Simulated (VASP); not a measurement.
Wanted: the native input for a VASP 6.6.1 run.

| Property | Result |
| --- | --- |
| Task | single point |
| Functional | PBE |
| Potentials or basis | VASP PAW PBE potentials, release 64 (Al, N) |
| Cutoff | 520 eV |
| k mesh | 9 × 7 × 1 |
| Occupations | gaussian, width 0.1 eV |
| Spin | no spin polarisation |
| Dipole correction | yes |
| Further INCAR settings | ALGO = Normal; EDIFF = 1e-06; NBANDS = 16; NELMDL = -8 |

The structure of Al4N lies in POSCAR:

```
Al4N
1.0
    2.8567582918      0.0000000000      0.0000000000
    0.0000000000      4.0400663207      0.0000000000
    0.0000000000      0.0000000000     19.7432786975
Al N
4 1
Direct
    0.5000000000      0.5000000000      0.2026005944
    0.0000000000      0.0000000000      0.2749482105
    0.5000000000      0.5000000000      0.3495466415
    0.0000000000      0.0000000000      0.4175232910
    0.5000000000      0.4000000000      0.4377675962
```

One way to write it, as run:

INCAR

```
SYSTEM = Al4N
ALGO = Normal
DIPOL = 0.5 0.5 0.336
EDIFF = 1E-6
ENCUT = 520
GGA = PE
GGA_COMPAT = .FALSE.
IDIPOL = 3
ISIF = 2
ISMEAR = 0
LASPH = .TRUE.
LCHARG = .FALSE.
LDIPOL = .TRUE.
LREAL = .FALSE.
LWAVE = .FALSE.
NBANDS = 16
NELM = 120
NELMDL = -8
PREC = Accurate
SIGMA = 0.1
```

KPOINTS

```
k-points
0
G
  9 7 1
  0 0 0
```

Potentials or basis: VASP PAW PBE potentials, release 64 (Al, N).

Run with:

```sh
$ cat potpaw_PBE.64/Al/POTCAR potpaw_PBE.64/N/POTCAR > POTCAR
$ mpirun -np 1 vasp_std > vasp.out
```

Results of the run:

* Largest force: 2.514 eV/Å
* Band gap on the k mesh: zero (an odd number of electrons rules out a gap without spin polarisation)

Run time: 88 s on 1 thread of Intel(R) Xeon(R) Processor (Emerald Rapids) (shared host), peak memory 0.35 GiB.
